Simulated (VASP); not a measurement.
# Ti14WN16 (a cell with a defect) in VASP: single point with PBE

Aim: the single point of Ti14WN16 (a cell with a defect) with PBE.

All numbers are computed with VASP 6.6.1; they aren't measurements. Logs are shortened: lines on timing, memory, paths and dates and some standing lists are left out, and cuts for length are marked.

### 1 The cell of the first run

The cell holds a defect, 31 atoms: a = 7.355 Å, b = 7.355 Å, c = 7.355 Å, α = 109.47°, β = 109.47°, γ = 109.47°.

### 2 Single point, PBE

The input, INCAR:

```
SYSTEM = Ti14WN16
  PREC = Accurate
  ENCUT = 520
  EDIFF = 1E-6
  ISMEAR = 1
  SIGMA = 0.1
  LREAL = Auto
  LASPH = .TRUE.
  NELM = 120
  ALGO = Normal
  ISIF = 2
  LWAVE = .FALSE.
  LCHARG = .FALSE.
  GGA = PE
  NBANDS = 152
  GGA_COMPAT = .FALSE.
```

The input, KPOINTS:

```
regular mesh
0
G
  2 2 2
  0 0 0
```

The input, POSCAR:

```
Ti14WN16
1.0
   -4.2465873400      4.2465873400      4.2465873400
    4.2465873400     -4.2465873400      4.2465873400
    4.2465873400      4.2465873400     -4.2465873400
W Ti N
1 14 16
Direct
    0.2306471000      0.4698022800      0.2387185900
   -0.0168648100      0.2358571400      0.7417079000
   -0.0084169100      0.4884928800      0.4969511900
    0.0074407900      0.7593440600      0.2503739500
    0.2315346100     -0.0109284300      0.7574078100
    0.2378715000      0.2519466400      0.4881764300
    0.2339438500      0.7482498200     -0.0199712000
    0.4960080500     -0.0023525800      0.5014667400
    0.4939816400      0.2358879400      0.2526662500
    0.4927993700      0.4924453600     -0.0003072700
    0.5088509600      0.7593059500      0.7516930500
    0.7376917800     -0.0213990400      0.2408010200
    0.7643892000      0.2519762300      0.0143096000
    0.7461833200      0.5071129500      0.7608653600
    0.7682945500      0.7483594500      0.5144822400
   -0.0017111300     -0.0027060100      0.4990365900
   -0.0150383900      0.2340617000      0.2494879900
    0.0014922100      0.4986742300      0.0001190900
   -0.0109293300      0.7349484000      0.7459578400
    0.2518067600     -0.0038456700      0.2537805100
    0.2441022600      0.2448913900      0.0006749300
    0.2484478200      0.4964122000      0.7507397400
    0.2420367100      0.7396412300      0.4975143000
    0.4982016600     -0.0026725400     -0.0010904600
    0.4945401100      0.2423659400      0.7478269400
    0.4982768700      0.4985892700      0.4969479100
    0.4901415200      0.7395243600      0.2493382000
    0.7423146800     -0.0038694300      0.7442985500
    0.7446247900      0.2428814500      0.4981498600
    0.7456822200      0.4963935200      0.2479179600
    0.7388144900      0.7384597900     -0.0004857100
```

Potentials or basis: VASP PAW PBE potentials, release 64 (W_sv, Ti_sv, N).

Run with:

```
$ cat potpaw_PBE.64/W_sv/POTCAR potpaw_PBE.64/Ti_sv/POTCAR potpaw_PBE.64/N/POTCAR > POTCAR
$ mpirun -np 1 vasp_std > vasp.out
```

OUTCAR:

```text
SYSTEM = Ti14WN16
   PREC = Accurate
   ENCUT = 520
   EDIFF = 1E-6
   ISMEAR = 1
   LREAL = Auto
   LASPH = .TRUE.
   NELM = 120
   ISIF = 2
   GGA = PE

 ion  position               nearest neighbor table
   1  0.231  0.470  0.239-  21 2.03  17 2.09  18 2.12  26 2.12  23 2.20  27 2.20  13 2.80   6 2.81
                             2 2.99   9 2.99   3 2.99  10 3.01   4 3.09  11 3.09   8 3.17
   2  0.983  0.236  0.742-  28 2.05  29 2.08  16 2.11  18 2.14  21 2.17  22 2.20   1 2.99
   3  0.992  0.488  0.497-  29 2.10  17 2.10  19 2.11  23 2.13  22 2.14  30 2.14  13 2.90   6 2.90
                             7 2.90  15 2.90   1 2.99
   4  0.007  0.759  0.250-  20 2.03  16 2.11  31 2.12  23 2.13  18 2.15  30 2.22   1 3.09
   5  0.232  0.989  0.757-  19 2.06  21 2.07  16 2.13  24 2.13  23 2.21  25 2.23  15 2.78   7 2.78
[... 18 lines left out ...]
  18  0.001  0.499  0.000-   1 2.12  13 2.12   7 2.14   2 2.14  14 2.14   4 2.15
  19  0.989  0.735  0.746-   7 1.98  15 1.98   5 2.06  14 2.07   3 2.11
  20  0.252  0.996  0.254-   4 2.03   9 2.05   8 2.08   6 2.15   7 2.15
  21  0.244  0.245  0.001-   1 2.03   5 2.07  10 2.11   9 2.17   2 2.17
  22  0.248  0.496  0.751-   7 2.11   6 2.11  10 2.11   3 2.14   2 2.20  11 2.22
  23  0.242  0.740  0.498-   3 2.13  11 2.13   4 2.13   8 2.16   1 2.20   5 2.21
  24  0.498  0.997  0.999-   7 2.10  11 2.11   9 2.11  12 2.13   5 2.13  13 2.15
  25  0.495  0.242  0.748-   8 2.09  10 2.14  14 2.14   6 2.23   5 2.23  13 2.24
  26  0.498  0.499  0.497-   6 2.12   1 2.12   9 2.14  15 2.14  14 2.14  11 2.15
  27  0.490  0.740  0.249-  12 2.10  10 2.12   8 2.14   1 2.20   7 2.27  15 2.27
  28  0.742  0.996  0.744-  11 2.03   2 2.05   8 2.08  13 2.15  15 2.15
  29  0.745  0.243  0.498-   2 2.08   9 2.08   3 2.10   8 2.11  12 2.19  14 2.23
  30  0.746  0.496  0.248-  10 2.11  15 2.11  13 2.11   3 2.14   9 2.20   4 2.22
  31  0.739  0.738  1.000-  14 2.03  12 2.05  10 2.09   4 2.12  11 2.12

  LATTYP: Found a body centered cubic cell.
 ALAT       =     8.4931746800

  Lattice vectors:

 A1 = (  -4.2465873400,   4.2465873400,   4.2465873400)
 A2 = (   4.2465873400,  -4.2465873400,   4.2465873400)
 A3 = (   4.2465873400,   4.2465873400,  -4.2465873400)

Analysis of symmetry for initial positions (statically):
=====================================================================
 Subroutine PRICEL returns:
 Original cell was already a primitive cell.

 Routine SETGRP: Setting up the symmetry group for a
 body centered cubic supercell.

 Subroutine GETGRP returns: Found  1 space group operations
 (whereof  1 operations were pure point group operations)
 out of a pool of 48 trial point group operations.

The static configuration has the point symmetry C_1 .

Analysis of symmetry for dynamics (positions and initial velocities):
=====================================================================
 Subroutine PRICEL returns:
 Original cell was already a primitive cell.

 Routine SETGRP: Setting up the symmetry group for a
 body centered cubic supercell.

 Subroutine GETGRP returns: Found  1 space group operations
 (whereof  1 operations were pure point group operations)
 out of a pool of 48 trial point group operations.

The dynamic configuration has the point symmetry C_1 .

 Subroutine INISYM returns: Found  1 space group operations
 (whereof  1 operations are pure point group operations),
 and found     1 'primitive' translations

----------------------------------------------------------------------------------------

                                     Primitive cell

  volume of cell :     306.3234

  direct lattice vectors                    reciprocal lattice vectors
    -4.246587340  4.246587340  4.246587340     0.000000000  0.117741603  0.117741603
     4.246587340 -4.246587340  4.246587340     0.117741603  0.000000000  0.117741603
     4.246587340  4.246587340 -4.246587340     0.117741603  0.117741603  0.000000000

  length of vectors
     7.355305032  7.355305032  7.355305032     0.166511772  0.166511772  0.166511772

  position of ions in fractional coordinates (direct lattice)
     0.230647100  0.469802280  0.238718590
     0.983135190  0.235857140  0.741707900
     0.991583090  0.488492880  0.496951190
     0.007440790  0.759344060  0.250373950
     0.231534610  0.989071570  0.757407810
     0.237871500  0.251946640  0.488176430
[... 23 lines left out ...]
     0.745682220  0.496393520  0.247917960
     0.738814490  0.738459790  0.999514290

  ion indices of the primitive-cell ions
   primitive index   ion index
                 1           1
                 2           2
                 3           3
                 4           4
                 5           5
                 6           6
[... 23 lines left out ...]
                30          30
                31          31

----------------------------------------------------------------------------------------

 KPOINTS: regular mesh

Automatic generation of k-mesh.
 Grid dimensions read from file:
 generate k-points for:    2    2    2

 Generating k-lattice:

  Cartesian coordinates                     Fractional coordinates (reciprocal lattice)
     0.000000000  0.058870801  0.058870801     0.500000000  0.000000000  0.000000000
     0.058870801  0.000000000  0.058870801     0.000000000  0.500000000  0.000000000
     0.058870801  0.058870801  0.000000000     0.000000000  0.000000000  0.500000000

  Length of vectors
     0.083255886  0.083255886  0.083255886

  Shift w.r.t. Gamma in fractional coordinates (k-lattice)
     0.000000000  0.000000000  0.000000000

 Subroutine IBZKPT returns following result:
 ===========================================

 Found      8 irreducible k-points:

 Following reciprocal coordinates:
            Coordinates               Weight
  0.000000  0.000000  0.000000      1.000000
  0.500000  0.000000  0.000000      1.000000
  0.000000  0.500000  0.000000      1.000000
  0.000000  0.000000  0.500000      1.000000
  0.500000 -0.000000  0.500000      1.000000
  0.500000  0.500000  0.000000      1.000000
 -0.000000  0.500000  0.500000      1.000000
  0.500000  0.500000  0.500000      1.000000
   k-points           NKPTS =      8   k-points in BZ     NKDIM =      8   number of bands    NBANDS=    152
   number of dos      NEDOS =    301   number of ions     NIONS =     31
   total plane-waves  NPLWV = 175616
   dimension x,y,z NGX =    56 NGY =   56 NGZ =   56
   dimension x,y,z NGXF=   112 NGYF=  112 NGZF=  112
   ions per type =               1  14  16
   NGX,Y,Z   is equivalent  to a cutoff of  12.66, 12.66, 12.66 a.u.
   NGXF,Y,Z  is equivalent  to a cutoff of  25.31, 25.31, 25.31 a.u.
 SYSTEM =  Ti14WN16
   PREC   = accura    normal or accurate (medium, high low for compatibility)
   ISTART =      0    job   : 0-new  1-cont  2-samecut
   ICHARG =      2    charge: 1-file 2-atom 10-const
   ISPIN  =      1    spin polarized calculation?
   LNONCOLLINEAR =      F non collinear calculations
   LSORBIT =      F    spin-orbit coupling
   LASPH  =      T    aspherical Exc in radial PAW
   ENCUT  =  520.0 eV  38.22 Ry    6.18 a.u.  13.68 13.68 13.68*2*pi/ulx,y,z
   NELM   =    120;   NELMIN=  2; NELMDL= -5     # of ELM steps
   EDIFF  = 0.1E-05   stopping-criterion for ELM
   LREAL  =      T    real-space projection
   EDIFFG = 0.1E-04   stopping-criterion for IOM
   NSW    =      0    number of steps for IOM
   IBRION =     -1    ionic relax: 0-MD 1-quasi-New 2-CG
   NFREE  =      0    steps in history (QN), initial steepest desc. (CG)
   ISIF   =      2    stress and relaxation
   ISYM   =      2    0-nonsym 1-usesym 2-fastsym
   POTIM  = 0.5000    time-step for ionic-motion
   TEBEG  =    0.0;   TEEND  =   0.0 temperature during run
   PSTRESS=    0.0 pullay stress
   NELECT =     262.0000    total number of electrons
   NUPDOWN=      -1.0000    fix difference up-down
   EMIN   =  10.00;   EMAX   =-10.00  energy-range for DOS
   EFERMI =   0.00;   METHOD = LEGACY
   ISMEAR =     1;   SIGMA  =   0.10  broadening in eV -4-tet -1-fermi 0-gaus
   EFERMI_NEDOS =   21; number of points for ismear=-14 and -15
   IALGO  =     38    algorithm
   IMIX   =      4    mixing-type and parameters
     AMIX     =   0.40;   BMIX     =  1.00
     AMIX_MAG =   1.60;   BMIX_MAG =  1.00
  volume/ion in A,a.u.               =       9.88        66.68
  Fermi-wavevector in a.u.,A,eV,Ry     =   1.553991  2.936617 32.856552  2.414888
  Thomas-Fermi vector in A             =   2.658142
   LORBIT       =      0    0 simple, 1 ext, 2 COOP (PROOUT), +10 PAW based schemes
   GGA     = PE    functional components
   LHFCALC =     F    Hartree Fock is set to
   AEXX    =    0.0000 exact exchange contribution
   IVDW    =     0    specifies the selected vdW correction
   LEPSILON=     F    determine dielectric tensor
   LRPA    =     F    only Hartree local field effects (RPA)
 non-spin polarized calculation
 Methfessel and Paxton  Order N= 1 SIGMA  =   0.10
  energy-cutoff  :      520.00
  volume of cell :      306.32
 maximum number of plane-waves:      8272
 NGX is ok and might be reduce to    56
   NGX = 27   NGY = 27   NGZ = 27

 number of electron     262.0000014 magnetization

 Free energy of the ion-electron system (eV)
  ---------------------------------------------------
  ext. energy  EPLUGINS =         0.00000000
  ---------------------------------------------------
  free energy    TOTEN  =      -304.54467831 eV

  energy without entropy =     -304.55477479  energy(sigma->0) =     -304.54804380

 E-fermi :  10.5648     XC(G=0): -12.7839

 val. band max:       10.4891438817   @ k =   0.0000   0.0000   0.5000
 cond. band min:      10.5654412328   @ k =   0.5000  -0.0000   0.5000
 fundamental gap:      0.0762973511
 Fermi energy:        10.5648181247

 k-point     1 :       0.0000    0.0000    0.0000
  band No.  band energies     occupation
      1     -64.7359      2.00000
      2     -47.2859      2.00000
      3     -47.1958      2.00000
      4     -47.1599      2.00000
      5     -47.1479      2.00000
      6     -47.1385      2.00000
[... 1157 lines left out ...]
    142      11.7989     -0.00000
    143      11.8540     -0.00000
 [bands above 143 left out]

------------------------ aborting loop because EDIFF is reached ----------------------------------------

  FORCE on cell =-STRESS in cart. coord.  units (eV):
  Direction    XX          YY          ZZ          XY          YZ          ZX
  --------------------------------------------------------------------------------------
  -------------------------------------------------------------------------------------
  Total       -2.4231207      1.3011209     -2.7590791      0.0070488     -0.0081322      0.2883834
  in kB      -12.6737593      6.8053123    -14.4309381      0.0368678     -0.0425345      1.5083447
  external PRESSURE =      -6.7664617 kB  Pullay stress =       0.0000000 kB

 VOLUME and BASIS-vectors are now :
 -----------------------------------------------------------------------------
  energy-cutoff  :      520.00
  volume of cell :      306.32
      direct lattice vectors                 reciprocal lattice vectors
    -4.246587340  4.246587340  4.246587340     0.000000000  0.117741603  0.117741603
     4.246587340 -4.246587340  4.246587340     0.117741603  0.000000000  0.117741603
     4.246587340  4.246587340 -4.246587340     0.117741603  0.117741603  0.000000000

 POSITION                                       TOTAL-FORCE (eV/Angst)
 -----------------------------------------------------------------------------------
      2.02933     -0.00185      1.96078         0.071522      0.025267      0.716060
     -0.02365      6.32311      2.02683         0.055823      0.605686     -0.203839
     -0.02607      4.24676      4.17493        -0.018965     -0.003664      0.169397
      4.25626     -2.12979      2.19298        -0.029699     -0.354147     -0.120761
      6.43335     -0.00055      1.96701         0.294698      0.006287      0.957166
      2.13286      2.01331      0.00697        -0.388746      0.546115     -0.487099
[... 23 lines left out ...]
     -0.00582      2.11143      4.22178        -0.004350      0.138850     -0.007966
      4.24302      4.24603      2.02885        -0.051150      0.001579     -0.239003
 -----------------------------------------------------------------------------------
    total drift:                                0.002071      0.003872      0.007022

  FREE ENERGIE OF THE ION-ELECTRON SYSTEM (eV)
  ---------------------------------------------------
  free  energy   TOTEN  =      -304.5446783081 eV

  energy  without entropy=     -304.5547747947  energy(sigma->0) =     -304.54804380
```

Run time: 15 min. Hardware: 1 thread of AMD EPYC 9R45 (Zen 5), shared host; peak memory 0.54 GiB.

What came out:

| Item | Value |
| --- | --- |
| Free energy | -304.5447 eV |
| Pressure | -0.7 GPa |
| Largest force | 1.058 eV/Å |
| Band gap on the k mesh | zero (bands 131 and 132 overlap by 0.36 eV) |

Forces on the atoms (eV/Å):
```
W    0.072  0.025  0.716
Ti   0.056  0.606 -0.204
Ti  -0.019 -0.004  0.169
Ti  -0.030 -0.354 -0.121
Ti   0.295  0.006  0.957
Ti  -0.389  0.546 -0.487
Ti   0.276  0.877 -0.509
Ti  -0.168  0.003 -0.045
Ti   0.055 -0.600 -0.200
Ti  -0.054  0.000 -0.089
Ti  -0.026  0.360 -0.118
Ti  -0.149  0.002  0.803
Ti  -0.382 -0.573 -0.509
Ti  -0.047  0.002  0.143
Ti   0.271 -0.886 -0.511
N    0.007  0.023 -0.250
N   -0.133 -0.012  0.347
N    0.077 -0.489 -0.267
N    0.149 -0.007  0.563
N    0.040  0.017 -0.083
N   -0.548  0.001  0.190
N   -0.005 -0.139 -0.005
N    0.308  0.000  0.227
N    0.006 -0.017 -0.247
N    0.311  0.000  0.040
N    0.080  0.491 -0.265
N   -0.165 -0.002  0.216
N    0.039 -0.018 -0.083
N    0.129 -0.001 -0.131
N   -0.004  0.139 -0.008
N   -0.051  0.002 -0.239
```

Stress tensor (GPa, compression positive):
```
-1.27  0.00  0.15
 0.00  0.68  0.00
 0.15  0.00 -1.44
```

Caveat: the k points lie up to 0.52 Å⁻¹ apart; spin-orbit coupling is left out, which moves the levels of the heavy elements.
